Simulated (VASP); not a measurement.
Wanted: the native input for a VASP 6.6.1 run.

* Task: single point
* Functional: r2SCAN
* Potentials or basis: VASP PAW PBE potentials, release 64 (Ir, Rh_pv)
* Cutoff: 440 eV
* k mesh: 8 × 8 × 1
* Occupations: gaussian, width 0.1 eV
* Spin: no spin polarisation
* Dipole correction: yes
* Further INCAR settings: ALGO = Normal; EDIFF = 1e-06; NBANDS = 36

The system is Ir3Rh2, a slab with vacuum.

```
Ir Rh
1.0
     2.70885    0.00000    0.00000
    -1.35443    2.34593    0.00000
     0.00000    0.00000   23.83598
Ir Rh
3 2
Direct
  0.66667 0.33333 0.31465
  0.33333 0.66667 0.50000
  0.00000 0.00000 0.68535
  0.00000 0.00000 0.40733
  0.66667 0.33333 0.59267
```

The input as run:

POSCAR

```
Ir3Rh2
1.0
    2.7088501708      0.0000000000      0.0000000000
   -1.3544250854      2.3459330630      0.0000000000
    0.0000000000      0.0000000000     23.8359824048
Ir Rh
3 2
Direct
    0.6666666667      0.3333333333      0.3146503413
    0.3333333333      0.6666666667      0.5000000000
    0.0000000000      0.0000000000      0.6853496587
    0.0000000000      0.0000000000      0.4073251707
    0.6666666666      0.3333333333      0.5926748293
```

INCAR.step1

```
PREC = Accurate
ENCUT = 440
ISMEAR = 0
SIGMA = 0.1
LREAL = False
LASPH = True
NELM = 120
LDIPOL = True
IDIPOL = 3
DIPOL = 0.5 0.5 0.500
NBANDS = 36
GGA = PE
ALGO = Normal
EDIFF = 1E-5
LWAVE = True
LCHARG = False
GGA_COMPAT = False
NELMDL = -8
```

INCAR.step2

```
PREC = Accurate
ENCUT = 440
EDIFF = 1E-6
ISMEAR = 0
SIGMA = 0.1
LREAL = False
LASPH = True
NELM = 120
ALGO = Normal
ISIF = 2
LWAVE = False
LCHARG = False
LDIPOL = True
IDIPOL = 3
DIPOL = 0.5 0.5 0.500
METAGGA = R2SCAN
LMIXTAU = True
NBANDS = 36
ISTART = 1
GGA_COMPAT = False
```

KPOINTS

```
regular mesh
0
Gamma
  8 8 1
```

Potentials or basis: VASP PAW PBE potentials, release 64 (Ir, Rh_pv).

Run with:

```sh
$ cat potpaw_PBE.64/Ir/POTCAR potpaw_PBE.64/Rh_pv/POTCAR > POTCAR
$ cp INCAR.step1 INCAR
$ mpirun -np 1 vasp_std > vasp.out
$ cp INCAR.step2 INCAR
$ mpirun -np 1 vasp_std > vasp.out
```

Results of the run:

```yaml
Largest_force: 0.443 eV/Å
Band_gap_on_the_k_mesh: zero (an odd number of electrons rules out a gap without spin polarisation)
```

Caveat: the PAW data sets were made with another functional, which shifts forces and pressure a little; spin-orbit coupling is left out, which moves the levels of the heavy elements.

It took 6.2 min on 1 thread of Intel(R) Xeon(R) Processor (Emerald Rapids), on a shared host, peak memory 0.29 GiB.
